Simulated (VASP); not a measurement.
Si7Ge: single point with r2SCAN

Si7Ge:

```
CELL_PARAMETERS angstrom
5.46540 0.00000 0.00000
0.00000 5.46540 0.00000
0.00000 0.00000 5.46540
ATOMIC_POSITIONS crystal
Si 0.25262 0.25262 0.25262
Si 0.00000 0.50000 0.50000
Si 0.50000 0.50000 0.00000
Si 0.50000 0.00000 0.50000
Si 0.74738 0.25262 0.74738
Si 0.74738 0.74738 0.25262
Si 0.25262 0.74738 0.74738
Ge 0.03169 0.03169 0.03169
```

This cell differs from its parent crystal: atom 8 (Ge) moved +0.300 Å towards its neighbour atom 1 (Si) at 2.391 Å.

```yaml
Program: VASP 6.6.1
Task: single point
Functional: r2SCAN
Potentials_or_basis: VASP PAW PBE potentials, release 64 (Si, Ge_d)
Cutoff: 520 eV
k_mesh: 6 × 6 × 6
Occupations: gaussian, width 0.05 eV
Spin: no spin polarisation
```

```yaml
Pressure: 1.2 GPa
Largest_force: 6.029 eV/Å
Band_gap_on_the_k_mesh: 0.45 eV
```

Forces on the atoms (eV/Å):
```
Si   2.498  2.498  2.498
Si  -0.272  0.162  0.162
Si   0.162  0.162 -0.272
Si   0.162 -0.272  0.162
Si   0.550 -0.167  0.550
Si   0.550  0.550 -0.167
Si  -0.167  0.550  0.550
Ge  -3.481 -3.481 -3.481
```

Stress tensor (GPa, compression positive):
```
1.18 2.62 2.62
2.62 1.18 2.62
2.62 2.62 1.18
```

Levels at points of the mesh, in eV from the valence-band top:
```
           k point  band 19  band 20  band 21  band 22  band 23  band 24
(0.00, 0.00, 0.00)    -0.50     0.00     0.00     0.45     0.68     0.68
(0.50, 0.00, 0.00)    -2.23    -2.06    -1.79     1.01     1.25     3.13
(0.50, 0.50, 0.00)    -1.65    -1.64    -1.12     2.22     2.42     2.47
(0.50, 0.50, 0.50)    -1.45    -0.88    -0.88     1.18     1.61     1.61
```

It took 15 min on 1 thread of Oxide Virtual Turin-like Processor, with other jobs on the host, peak memory 0.32 GiB.

Caveat: the cell differs from its parent crystal (atom 8 (Ge) moved +0.300 Å towards its neighbour atom 1 (Si) at 2.391 Å); the PAW data sets were made with another functional, which shifts forces and pressure a little. A k mesh can miss the band edges.
